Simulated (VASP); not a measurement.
# Ti in VASP: a series of runs, part 2 of 2

VASP 6.6.1. Earlier steps stand in the parts before.

### Step 3. Single point, PBE

This run uses another cell than the first one.

INCAR reads:

```
SYSTEM = Ti
PREC = Accurate
ENCUT = 520
EDIFF = 1E-6
ISMEAR = 0
SIGMA = 0.1
LREAL = .False.
LASPH = .True.
NELM = 100
ALGO = Normal
ISIF = 2
LWAVE = .False.
LCHARG = .True.
GGA = PE
LELF = .True.
LVHAR = .True.
NBANDS = 51
```

KPOINTS reads:

```
regular mesh
0
Gamma
  11 11 1
  0 0 0
```

POSCAR reads:

```
Ti
1.0
    3.2555055271      0.0000000000      0.0000000000
    0.0000000000      3.2555055271      0.0000000000
    0.0000000000      0.0000000000     17.7665165814
Ti
7
Direct
    0.5000000000      0.5000000000      0.2251426149
    0.0000000000      0.0000000000      0.3167617432
    0.5000000000      0.5000000000      0.4083808716
    0.0000000000      0.0000000000      0.5000000000
    0.5000000000      0.5000000000      0.5916191284
    0.0000000000      0.0000000000      0.6832382568
    0.5000000000      0.5000000000      0.7748573851
```

Potentials or basis: VASP PAW PBE potentials, release 64 (Ti_sv).

Started as:

```console
$ cat potpaw_PBE.64/Ti_sv/POTCAR > POTCAR
$ mpirun -np 1 vasp_std > vasp.out
```

OUTCAR:

```text
SYSTEM = Ti
   PREC = Accurate
   ENCUT = 520
   EDIFF = 1E-6
   ISMEAR = 0
   LREAL = .False.
   LASPH = .True.
   NELM = 100
   ISIF = 2
   GGA = PE

 ion  position               nearest neighbor table
   1  0.500  0.500  0.225-   2 2.82   2 2.82   2 2.82   2 2.82
   2  0.000  0.000  0.317-   1 2.82   1 2.82   1 2.82   1 2.82   3 2.82   3 2.82   3 2.82   3 2.82

   3  0.500  0.500  0.408-   4 2.82   4 2.82   4 2.82   4 2.82   2 2.82   2 2.82   2 2.82   2 2.82

   4  0.000  0.000  0.500-   3 2.82   5 2.82   3 2.82   5 2.82   3 2.82   5 2.82   3 2.82   5 2.82

   5  0.500  0.500  0.592-   4 2.82   4 2.82   4 2.82   4 2.82   6 2.82   6 2.82   6 2.82   6 2.82

   6  0.000  0.000  0.683-   7 2.82   7 2.82   7 2.82   7 2.82   5 2.82   5 2.82   5 2.82   5 2.82

   7  0.500  0.500  0.775-   6 2.82   6 2.82   6 2.82   6 2.82

  LATTYP: Found a simple tetragonal cell.
 ALAT       =     3.2555055271
 C/A-ratio  =     5.4573756467

  Lattice vectors:

 A1 = (   3.2555055271,   0.0000000000,   0.0000000000)
 A2 = (   0.0000000000,   3.2555055271,   0.0000000000)
 A3 = (   0.0000000000,   0.0000000000,  17.7665165814)

Analysis of symmetry for initial positions (statically):
=====================================================================
 Subroutine PRICEL returns:
 Original cell was already a primitive cell.

 Routine SETGRP: Setting up the symmetry group for a
 simple tetragonal supercell.

 Subroutine GETGRP returns: Found 16 space group operations
 (whereof 16 operations were pure point group operations)
 out of a pool of 16 trial point group operations.

The static configuration has the point symmetry D_4h.

Analysis of symmetry for dynamics (positions and initial velocities):
=====================================================================
 Subroutine PRICEL returns:
 Original cell was already a primitive cell.

 Routine SETGRP: Setting up the symmetry group for a
 simple tetragonal supercell.
[... 133 lines left out ...]
  Fermi-wavevector in a.u.,A,eV,Ry     =   1.250897  2.363853 21.289624  1.564743
  Thomas-Fermi vector in A             =   2.384870
   LORBIT       =      0    0 simple, 1 ext, 2 COOP (PROOUT), +10 PAW based schemes
   GGA     = PE    functional components
   LHFCALC =     F    Hartree Fock is set to
   AEXX    =    0.0000 exact exchange contribution
   IVDW    =     0    specifies the selected vdW correction
   LEPSILON=     F    determine dielectric tensor
   LRPA    =     F    only Hartree local field effects (RPA)
 non-spin polarized calculation
 Gauss-broadening in eV      SIGMA  =   0.10
  energy-cutoff  :      520.00
  volume of cell :      188.30
 maximum number of plane-waves:      5110
   NGX = 13   NGY = 13   NGZ = 67

 number of electron      84.0000039 magnetization

 Free energy of the ion-electron system (eV)
  ---------------------------------------------------
  ext. energy  EPLUGINS =         0.00000000
  ---------------------------------------------------
  free energy    TOTEN  =       -51.96830071 eV

  energy without entropy =      -51.88062806  energy(sigma->0) =      -51.92446438

 E-fermi :   4.2317     XC(G=0):  -8.4816

 val. band max:        4.2126964793   @ k =   0.4545   0.0000   0.0000
 cond. band min:       4.2334862207   @ k =   0.4545   0.2727   0.0000
 fundamental gap:      0.0207897414
 Fermi energy:         4.2316992976

 k-point     1 :       0.0000    0.0000    0.0000
  band No.  band energies     occupation
      1     -52.8252      2.00000
      2     -52.8252      2.00000
      3     -52.2659      2.00000
      4     -52.2249      2.00000
      5     -52.1611      2.00000
      6     -52.1113      2.00000
[... 1123 lines left out ...]
     50       6.1097      0.00000
     51       6.1571      0.00000

------------------------ aborting loop because EDIFF is reached ----------------------------------------

  FORCE on cell =-STRESS in cart. coord.  units (eV):
  Direction    XX          YY          ZZ          XY          YZ          ZX
  --------------------------------------------------------------------------------------
  -------------------------------------------------------------------------------------
  Total       -4.8190016     -4.8190016     -1.9652921      0.0000000      0.0000000      0.0000000
  in kB      -41.0042142    -41.0042142    -16.7223970      0.0000000      0.0000000      0.0000000
  external PRESSURE =     -32.9102751 kB  Pullay stress =       0.0000000 kB

 VOLUME and BASIS-vectors are now :
 -----------------------------------------------------------------------------
  energy-cutoff  :      520.00
  volume of cell :      188.30
      direct lattice vectors                 reciprocal lattice vectors
     3.255505527  0.000000000  0.000000000     0.307171956  0.000000000  0.000000000
     0.000000000  3.255505527  0.000000000     0.000000000  0.307171956  0.000000000
     0.000000000  0.000000000 17.766516581     0.000000000  0.000000000  0.056285654

 POSITION                                       TOTAL-FORCE (eV/Angst)
 -----------------------------------------------------------------------------------
      1.62775      1.62775      4.00000         0.000000     -0.000000      0.477492
      0.00000      0.00000      5.62775        -0.000000     -0.000000     -0.404884
      1.62775      1.62775      7.25551        -0.000000     -0.000000     -0.037155
      0.00000      0.00000      8.88326        -0.000000     -0.000000      0.000000
      1.62775      1.62775     10.51101        -0.000000      0.000000      0.037155
      0.00000      0.00000     12.13876        -0.000000     -0.000000      0.404884
      1.62775      1.62775     13.76652        -0.000000      0.000000     -0.477492
 -----------------------------------------------------------------------------------
    total drift:                                0.000000     -0.000000      0.000000

  FREE ENERGIE OF THE ION-ELECTRON SYSTEM (eV)
  ---------------------------------------------------
  free  energy   TOTEN  =       -51.9683007118 eV

  energy  without entropy=      -51.8806280580  energy(sigma->0) =      -51.92446438
```

Wall time 2.7 min (1 thread of Intel Xeon 6975P-C (Granite Rapids), shared host); peak memory 0.34 GiB.

What came out:

| Item | Value |
| --- | --- |
| Free energy | -51.9683 eV |
| Largest force | 0.477 eV/Å |
| Band gap on the k mesh | zero (bands 42 and 43 overlap by 1.30 eV) |

Forces in eV/Å, atoms in the order of the input:
```
Ti   0.000  0.000  0.477
Ti   0.000  0.000 -0.405
Ti   0.000  0.000 -0.037
Ti   0.000  0.000  0.000
Ti   0.000  0.000  0.037
Ti   0.000  0.000  0.405
Ti   0.000  0.000 -0.477
```

Caveat: there is no dipole correction, which matters where the two faces differ.

### Step 4. Single point, PBE

INCAR reads:

```
SYSTEM = Ti
ALGO = Normal ; DIPOL = 0.5 0.5 0.500
EDIFF = 1E-6 ; ENCUT = 520
GGA = PE ; IDIPOL = 3
ISIF = 2 ; ISMEAR = 0
LASPH = .True. ; LCHARG = .False.
LDIPOL = .True. ; LREAL = .False.
LWAVE = .False. ; NBANDS = 51
NELM = 80 ; PREC = Accurate
SIGMA = 0.1
```

KPOINTS reads:

```
k-points
0
Gamma
  11 11 1
  0 0 0
```

POSCAR reads:

```
Ti
1.0
    3.2555055271      0.0000000000      0.0000000000
    0.0000000000      3.2555055271      0.0000000000
    0.0000000000      0.0000000000     24.7665165814
Ti
7
Direct
    0.5000000000      0.5000000000      0.3028282147
    0.0000000000      0.0000000000      0.3685521431
    0.5000000000      0.5000000000      0.4342760716
    0.0000000000      0.0000000000      0.5000000000
    0.5000000000      0.5000000000      0.5657239284
    0.0000000000      0.0000000000      0.6314478569
    0.5000000000      0.5000000000      0.6971717853
```

Started as:

```console
$ cat potpaw_PBE.64/Ti_sv/POTCAR > POTCAR
$ mpirun -np 1 vasp_std > vasp.out
```

Run time: 5 min. Hardware: 1 thread of Intel Xeon 6975P-C (Granite Rapids), shared host; peak memory 0.41 GiB.

The run converged. Its results:

* Free energy: -51.9712 eV
* Largest force: 0.482 eV/Å
* Band gap on the k mesh: zero (bands 42 and 43 overlap by 1.30 eV)

Forces on the atoms (eV/Å):
```
Ti   0.000  0.000  0.482
Ti   0.000  0.000 -0.409
Ti   0.000  0.000 -0.033
Ti   0.000  0.000  0.000
Ti   0.000  0.000  0.033
Ti   0.000  0.000  0.409
Ti   0.000  0.000 -0.482
```

Levels at points of the mesh, in eV from the Fermi level:
```
           k point  band 39  band 40  band 41  band 42  band 43  band 44
(0.00, 0.00, 0.00)    -0.09     0.19     0.21     0.89     0.89     0.89
```

### Step 5. Single point, PBE

INCAR reads:

```
SYSTEM = Ti
PREC     = Accurate       ! precision mode
ENCUT    = 520            ! plane-wave cutoff, eV
EDIFF    = 1E-6           ! SCF threshold, eV
ISMEAR   = 0              ! smearing method
SIGMA    = 0.1            ! smearing width, eV
LREAL    = .FALSE.        ! projectors in reciprocal space
LASPH    = .TRUE.         ! aspherical terms in the spheres
NELM     = 60             ! most SCF steps
ALGO     = Normal         ! electronic algorithm
ISIF     = 2              ! what is computed and relaxed
LWAVE    = .FALSE.        ! write WAVECAR
LCHARG   = .FALSE.        ! write CHGCAR
LDIPOL   = .TRUE.       
IDIPOL   = 3            
DIPOL    = 0.5 0.5 0.500
GGA      = PE             ! functional
NBANDS   = 51             ! bands
```

KPOINTS reads:

```
regular mesh
0
G
  11 11 1
  0 0 0
```

POSCAR reads:

```
Ti
1.0
    3.2555055271      0.0000000000      0.0000000000
    0.0000000000      3.2555055271      0.0000000000
    0.0000000000      0.0000000000     24.7665165814
Ti
7
Direct
    0.5000000000      0.5000000000      0.3073522174
    0.0000000000      0.0000000000      0.3688963759
    0.5000000000      0.5000000000      0.4338871753
    0.0000000000      0.0000000000      0.5000000060
    0.5000000000      0.5000000000      0.5661128244
    0.0000000000      0.0000000000      0.6311036188
    0.5000000000      0.5000000000      0.6926477823
```

Started as:

```console
$ cat potpaw_PBE.64/Ti_sv/POTCAR > POTCAR
$ mpirun -np 1 vasp_std > vasp.out
```

It took 4.7 min on 1 thread of Intel Xeon 6975P-C (Granite Rapids), shared host; peak memory 0.4 GiB.

It converged, with:

```yaml
Free_energy: -52.0260 eV
Largest_force: 0.019 eV/Å
Band_gap_on_the_k_mesh: zero (bands 42 and 43 overlap by 1.32 eV)
```

Forces in eV/Å, atoms in the order of the input:
```
Ti   0.000  0.000  0.017
Ti   0.000  0.000  0.008
Ti   0.000  0.000 -0.019
Ti   0.000  0.000  0.000
Ti   0.000  0.000  0.019
Ti   0.000  0.000 -0.008
Ti   0.000  0.000 -0.017
```

Levels at points of the mesh, in eV from the Fermi level:
```csv
k point,band 39,band 40,band 41,band 42,band 43,band 44
"(0.00, 0.00, 0.00)",-0.05,0.26,0.28,0.97,0.97,0.97
```

### Step 6. The runs side by side

| cell | k mesh | dipole correction | gap on the mesh (eV) | largest force (eV/Å) |
| --- | --- | --- | --- | --- |
| a = 3.256, b = 3.256, c = 24.767 Å, 7 atoms, atomic positions A | 5 × 5 × 1 | yes | none | 0.53 |
| a = 3.256, b = 3.256, c = 17.767 Å, 7 atoms, atomic positions A | 11 × 11 × 1 | no | none | 0.48 |
| a = 3.256, b = 3.256, c = 24.767 Å, 7 atoms, atomic positions A | 11 × 11 × 1 | yes | none | 0.48 |
| a = 3.256, b = 3.256, c = 24.767 Å, 7 atoms, atomic positions B | 11 × 11 × 1 | yes | none | 0.02 |

Alike in all rows: task single point; level PBE; potentials or basis VASP PAW PBE potentials, release 64 (Ti_sv); no spin polarisation; cutoff (eV) 520; smearing gaussian 0.1 eV.

Caveats: some runs use coarse meshes; there is no dipole correction, which matters where the two faces differ (at least some runs).

Total energies depend on the potentials used, so only differences within one code and one set of settings carry meaning.

The gap in the log of VASP goes by the Fermi energy; the results here count the filled bands.